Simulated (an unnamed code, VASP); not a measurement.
One calculation of Li2Se, two programs

Contents of POSCAR:

```
Li2Se
1.0
    0.0000000000      2.9934588658      2.9934588658
    2.9934588658      0.0000000000      2.9934588658
    2.9934588658      2.9934588658      0.0000000000
Li Se
2 1
Direct
    0.2500000000      0.2500000000      0.2500000000
    0.7500000000      0.7500000000      0.7500000000
    0.0000000000      0.0000000000      0.0000000000
```

The input INCAR.step1:

```
  ALGO = Normal
  EDIFF = 1E-5
  ENCUT = 830
  GGA = PE
  GGA_COMPAT = False
  ISMEAR = 0
  LASPH = True
  LCHARG = False
  LREAL = False
  LWAVE = True
  NBANDS = 13
  NELM = 120
  PREC = Accurate
  SIGMA = 0.01
```

INCAR.step2

```
  ALGO = Normal
  EDIFF = 1E-6
  ENCUT = 830
  GGA_COMPAT = False
  ISIF = 2
  ISMEAR = 0
  ISTART = 1
  LASPH = True
  LCHARG = False
  LMIXTAU = True
  LREAL = False
  LWAVE = False
  METAGGA = R2SCAN
  NBANDS = 13
  NELM = 120
  PREC = Accurate
  SIGMA = 0.01
```

File KPOINTS:

```
k-points
0
Gamma
  4 4 4
```

Input for the unnamed code:

```yaml
crystal:
  lattice:
    - [0.0, 2.9934588658, 2.9934588658]
    - [2.9934588658, 0.0, 2.9934588658]
    - [2.9934588658, 2.9934588658, 0.0]
  atoms:
    - { symbol: Li, position: [0.25, 0.25, 0.25] }
    - { symbol: Li, position: [0.75, 0.75, 0.75] }
    - { symbol: Se, position: [0.0, 0.0, 0.0] }
kpoints:
  mp_grid: { grid: [4, 4, 4] }
hamiltonian:
  xc: r2scan
scf:
  occupations: { method: fixed }
  n_extra_bands: 4
output:
  forces: true
  stress: true
  eigenvalues: true
```

Alike in both runs: task single point; functional r2SCAN; k mesh 4 × 4 × 4; no spin polarisation.

```csv
,VASP,unnamed code
version,VASP 6.6.1,unnamed code
potentials or method,"VASP PAW PBE potentials, release 64 (Li_sv, Se)",plane waves
plane-wave cutoff (eV),830,500
occupations,"gaussian, width 0.01 eV",fixed
valence electrons in the cell,12,22
```

```tsv
	VASP	unnamed code	unnamed code less VASP
gap on the k mesh at the Fermi level (eV)	3.45	3.47	+0.020
pressure (GPa)	-0.1	0.0	+0.13
```

VASP's potentials were made for PBE, not for r2SCAN. VASP's potentials hold 12 valence electrons a cell and the unnamed code's 22, so a difference there can come from the potentials and not from the codes.

The k mesh is coarse, so the values compare programs but aren't converged.

Run times:

- unnamed code: 0.67 s of wall time on 4 threads of an Arm Neoverse V2, started by `dft run input.yaml --threads 4 --pin off --max-ram 3686MiB --backend cpu --events-out ev --progress --plain --runs-dir out`.

Each time is that of a single run on a shared host, so it is rough. A run may also have computed things that aren't shown. The unnamed code was a development build.
